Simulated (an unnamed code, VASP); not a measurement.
# Bi in VASP and in the unnamed code

```
Bi
1.0
     3.52754    0.00000    0.00000
    -1.76377    3.05494    0.00000
     0.00000    0.00000    5.85467
Bi
2
Direct
  0.33333 0.66667 0.25000
  0.66667 0.33333 0.75000
```

Alike in both runs: task single point; functional BLYP; k mesh 11 × 11 × 6; occupations fermi-dirac, width 0.1 eV; no spin polarisation.

|  | VASP | unnamed code |
| --- | --- | --- |
| version | VASP 6.6.1 | unnamed code |
| potentials or method | VASP PAW PBE potentials, release 64 (Bi_d) | plane waves (420 eV) with PAW, scalar-relativistic |
| plane-wave cutoff (eV) | 520 | 420 |
| valence electrons in the cell | 30 | 30 |

The unnamed code gave:

- pressure (GPa): 4.2
- traceless stress, the component that is largest in VASP (GPa): 0.10

Problem. What did VASP give for the same quantities?

Solution. Pressure (GPa): 4.3; traceless stress, the component that is largest in VASP (GPa): 0.09.

VASP's potentials were made for PBE, not for BLYP. The functional is the same, so the differences come from potentials, cutoffs and numerics.

Spin-orbit coupling is off throughout.
